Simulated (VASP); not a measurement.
# ZnSe (F-43m) in VASP: dielectric tensor with LDA

Aim: the dielectric tensor of ZnSe with LDA.

Everything below comes from runs of VASP 6.6.1. Logs are shortened: lines on timing, memory, paths and dates and some standing lists are left out, and cuts for length are marked.

**1. The cell of the first run**

The structure is cubic, space group F-43m (No. 216). The conventional cell has a = 5.668 Å, b = 5.668 Å, c = 5.668 Å, α = 90.00°, β = 90.00°, γ = 90.00°. Within 3.2 Å of Zn (site symmetry -43m) lie 4 Se at 2.45 Å. Within 3.2 Å of Se (site symmetry -43m) lie 4 Zn at 2.45 Å.

**2. Dielectric tensor, LDA**

INCAR

```
SYSTEM = ZnSe
PREC = Accurate ; ENCUT = 400
EDIFF = 1E-8 ; ISMEAR = 0
SIGMA = 0.01 ; LREAL = .FALSE.
LASPH = .TRUE. ; NELM = 120
ALGO = Normal ; ISIF = 2
LWAVE = .FALSE. ; LCHARG = .FALSE.
LEPSILON = .TRUE. ; GGA_COMPAT = .FALSE.
```

KPOINTS

```
Automatic mesh
0
G
  6 6 6
  0 0 0
```

POSCAR

```
ZnSe
1.0
    0.0000000000      2.8338000000      2.8338000000
    2.8338000000      0.0000000000      2.8338000000
    2.8338000000      2.8338000000      0.0000000000
Zn Se
1 1
Direct
    0.0000000000      0.0000000000      0.0000000000
    0.2500000000      0.2500000000      0.2500000000
```

Potentials or basis: VASP PAW LDA potentials, release 64 (Zn, Se).

Launch:

```bash
> cat potpaw_LDA.64/Zn/POTCAR potpaw_LDA.64/Se/POTCAR > POTCAR
> mpirun -np 1 vasp_std > vasp.out
```

OUTCAR:

```text
SYSTEM = ZnSe
   PREC = Accurate
   ENCUT = 400
   EDIFF = 1E-8
   ISMEAR = 0
   LREAL = .FALSE.
   LASPH = .TRUE.
   NELM = 120
   ISIF = 2
   LEPSILON = .TRUE.

 ion  position               nearest neighbor table
   1  0.000  0.000  0.000-   2 2.45   2 2.45   2 2.45   2 2.45
   2  0.250  0.250  0.250-   1 2.45   1 2.45   1 2.45   1 2.45

  LATTYP: Found a face centered cubic cell.
 ALAT       =     5.6676000000

  Lattice vectors:

 A1 = (   0.0000000000,   2.8338000000,   2.8338000000)
 A2 = (   2.8338000000,   0.0000000000,   2.8338000000)
 A3 = (   2.8338000000,   2.8338000000,   0.0000000000)

Analysis of symmetry for initial positions (statically):
=====================================================================
 Subroutine PRICEL returns:
 Original cell was already a primitive cell.

 Routine SETGRP: Setting up the symmetry group for a
 face centered cubic supercell.

 Subroutine GETGRP returns: Found 24 space group operations
 (whereof 24 operations were pure point group operations)
 out of a pool of 48 trial point group operations.

The static configuration has the point symmetry T_d .

Analysis of symmetry for dynamics (positions and initial velocities):
=====================================================================
 Subroutine PRICEL returns:
 Original cell was already a primitive cell.

 Routine SETGRP: Setting up the symmetry group for a
 face centered cubic supercell.

 Subroutine GETGRP returns: Found 24 space group operations
 (whereof 24 operations were pure point group operations)
 out of a pool of 48 trial point group operations.

The dynamic configuration has the point symmetry T_d .

 Subroutine INISYM returns: Found 24 space group operations
 (whereof 24 operations are pure point group operations),
 and found     1 'primitive' translations

----------------------------------------------------------------------------------------

                                     Primitive cell

  volume of cell :      45.5132

  direct lattice vectors                    reciprocal lattice vectors
     0.000000000  2.833800000  2.833800000    -0.176441527  0.176441527  0.176441527
     2.833800000  0.000000000  2.833800000     0.176441527 -0.176441527  0.176441527
     2.833800000  2.833800000  0.000000000     0.176441527  0.176441527 -0.176441527

  length of vectors
     4.007598393  4.007598393  4.007598393     0.305605690  0.305605690  0.305605690

  position of ions in fractional coordinates (direct lattice)
     0.000000000  0.000000000  0.000000000
     0.250000000  0.250000000  0.250000000

  ion indices of the primitive-cell ions
   primitive index   ion index
                 1           1
                 2           2

----------------------------------------------------------------------------------------

 KPOINTS: Automatic mesh

Automatic generation of k-mesh.
 Grid dimensions read from file:
 generate k-points for:    6    6    6

 Generating k-lattice:

  Cartesian coordinates                     Fractional coordinates (reciprocal lattice)
    -0.029406921  0.029406921  0.029406921     0.166666667  0.000000000  0.000000000
     0.029406921 -0.029406921  0.029406921     0.000000000  0.166666667  0.000000000
     0.029406921  0.029406921 -0.029406921     0.000000000  0.000000000  0.166666667

  Length of vectors
     0.050934282  0.050934282  0.050934282

  Shift w.r.t. Gamma in fractional coordinates (k-lattice)
     0.000000000  0.000000000  0.000000000

 Subroutine IBZKPT returns following result:
 ===========================================

 Found     16 irreducible k-points:

[... 66 lines left out ...]
   LRPA    =     F    only Hartree local field effects (RPA)
 non-spin polarized calculation
 Gauss-broadening in eV      SIGMA  =   0.01
  energy-cutoff  :      400.00
  volume of cell :       45.51
 maximum number of plane-waves:       869
 NGX is ok and might be reduce to    28

--------------------------------------- Ionic step        1  -------------------------------------------

 number of electron      18.0000012 magnetization

 E-fermi :   1.5918     XC(G=0):  -9.6981

 val. band max:        1.5118131131   @ k =   0.0000   0.0000   0.0000
 cond. band min:       2.5768665714   @ k =   0.0000   0.0000   0.0000
 fundamental gap:      1.0650534583
 Fermi energy:         1.5918108568

 k-point     1 :       0.0000    0.0000    0.0000
  band No.  band energies     occupation
      1     -11.7782      2.00000
      2      -5.1658      2.00000
      3      -5.1658      2.00000
      4      -5.1658      2.00000
      5      -4.8066      2.00000
      6      -4.8066      2.00000
      7       1.5118      2.00000
      8       1.5118      2.00000
      9       1.5118      2.00000
     10       2.5769      0.00000
     11       7.2093      0.00000
     12       7.2093      0.00000
     13       7.2093      0.00000
[... 226 lines left out ...]
  band No.  band energies     occupation
      1     -10.7102      2.00000
      2      -5.0678      2.00000
      3      -4.9560      2.00000
      4      -4.8832      2.00000
      5      -4.7918      2.00000
      6      -4.5325      2.00000
      7      -3.2604      2.00000
      8      -1.1525      2.00000
      9      -1.0770      2.00000
     10       5.8231      0.00000
     11       6.2044      0.00000
     12       9.6302      0.00000
     13       9.9610      0.00000

  FORCE on cell =-STRESS in cart. coord.  units (eV):
  Direction    XX          YY          ZZ          XY          YZ          ZX
  --------------------------------------------------------------------------------------
  -------------------------------------------------------------------------------------
  Total       -0.9400301     -0.9400301     -0.9400301      0.0000000      0.0000000      0.0000000
  in kB      -33.0913723    -33.0913723    -33.0913723      0.0000000      0.0000000      0.0000000
  external PRESSURE =     -33.0913723 kB  Pullay stress =       0.0000000 kB

 VOLUME and BASIS-vectors are now :
 -----------------------------------------------------------------------------
  energy-cutoff  :      400.00
  volume of cell :       45.51
      direct lattice vectors                 reciprocal lattice vectors
     0.000000000  2.833800000  2.833800000    -0.176441527  0.176441527  0.176441527
     2.833800000  0.000000000  2.833800000     0.176441527 -0.176441527  0.176441527
     2.833800000  2.833800000  0.000000000     0.176441527  0.176441527 -0.176441527

 POSITION                                       TOTAL-FORCE (eV/Angst)
 -----------------------------------------------------------------------------------
      0.00000      0.00000      0.00000         0.000000      0.000000      0.000000
      1.41690      1.41690      1.41690        -0.000000     -0.000000     -0.000000
 -----------------------------------------------------------------------------------
    total drift:                               -0.000000     -0.000000      0.000000

  FREE ENERGIE OF THE ION-ELECTRON SYSTEM (eV)
  ---------------------------------------------------
  free  energy   TOTEN  =        -7.3433939965 eV

  energy  without entropy=       -7.3433939965  energy(sigma->0) =       -7.34339400

 HEAD OF MICROSCOPIC STATIC DIELECTRIC TENSOR (INDEPENDENT PARTICLE, excluding Hartree and local field effects)
 ------------------------------------------------------
          11.080155     0.000000     0.000000
           0.000000    11.080155    -0.000000
           0.000000    -0.000000    11.080155
 ------------------------------------------------------

 Free energy of the ion-electron system (eV)
  ---------------------------------------------------
  ---------------------------------------------------
  free energy    TOTEN  =        -1.26068256 eV

  energy without entropy =       -1.26068256

------------------------ aborting loop because EDIFF is reached ----------------------------------------

--------------------------------------- Ionic step        2  -------------------------------------------

------------------------ aborting loop because EDIFF is reached ----------------------------------------

--------------------------------------- Ionic step        3  -------------------------------------------

 Free energy of the ion-electron system (eV)
  ---------------------------------------------------
  ---------------------------------------------------
  free energy    TOTEN  =        -1.26067840 eV

  energy without entropy =       -1.26067840

------------------------ aborting loop because EDIFF is reached ----------------------------------------

 PIEZOELECTRIC TENSOR FIELD DIRECTION 3  (e Angst)
 -----------------------------------------------------------------------------
     0.00026 -2.23677  0.00000           (  0.00000  0.04112  0.00000)
    -2.23677  0.00026  0.00000           (  0.04112  0.00000  0.00000)
     0.00000  0.00000 -0.00212           (  0.00000  0.00000 -0.00000)

 PIEZOELECTRIC TENSOR FIELD DIRECTION 3  (C/m^2)
 -----------------------------------------------------------------------------
     0.00009 -0.78740  0.00000
    -0.78740  0.00009  0.00000
     0.00000  0.00000 -0.00075

 MACROSCOPIC STATIC DIELECTRIC TENSOR (including local field effects in DFT)
 ------------------------------------------------------
          10.573151     0.000000    -0.000000
           0.000000    10.573151     0.000000
           0.000000    -0.000000    10.573151
 ------------------------------------------------------

 PIEZOELECTRIC TENSOR (including local field effects)  for field in x, y, z        (e  Angst)
          XX          YY          ZZ          XY          YZ          ZX
  --------------------------------------------------------------------------------
  x     0.00000     0.00000     0.00000     0.00000    -2.26137     0.00000
  y     0.00000     0.00000    -0.00000     0.00000     0.00000    -2.26137
  z     0.00000     0.00000     0.00000    -2.26137     0.00000     0.00000

 PIEZOELECTRIC TENSOR (including local field effects)  for field in x, y, z        (C/m^2)
          XX          YY          ZZ          XY          YZ          ZX
  --------------------------------------------------------------------------------
  x     0.00000     0.00000     0.00000     0.00000    -0.79606     0.00000
  y     0.00000     0.00000    -0.00000     0.00000     0.00000    -0.79606
  z     0.00000     0.00000     0.00000    -0.79606     0.00000     0.00000

 BORN EFFECTIVE CHARGES (including local field effects) (in |e|, cummulative output)
 ---------------------------------------------------------------------------------
 ion    1
    1     2.22175     0.00000     0.00000
    2     0.00000     2.22175     0.00000
    3     0.00000     0.00000     2.22175
 ion    2
    1    -2.22175     0.00000     0.00000
    2     0.00000    -2.22175     0.00000
    3    -0.00000    -0.00000    -2.22175
```

It took 4.3 min on 1 thread of Intel Xeon (Emerald Rapids), shared host; peak memory 0.18 GiB.

Results:

```
Band gap on the k mesh                  : 1.07 eV
Electronic dielectric tensor (diagonal) : 10.57
Born charges (mean of the diagonal)     : Zn +2.22; Se -2.22 e
```

Electronic dielectric tensor:
```
10.57  0.00  0.00
 0.00 10.57  0.00
 0.00  0.00 10.57
```

Born effective charge tensors (e):
atom 1, Zn
```
2.22 0.00 0.00
0.00 2.22 0.00
0.00 0.00 2.22
```
atom 2, Se
```
-2.22  0.00  0.00
 0.00 -2.22  0.00
 0.00  0.00 -2.22
```

A hybrid or GW would open this gap; LDA tends to underestimate it.
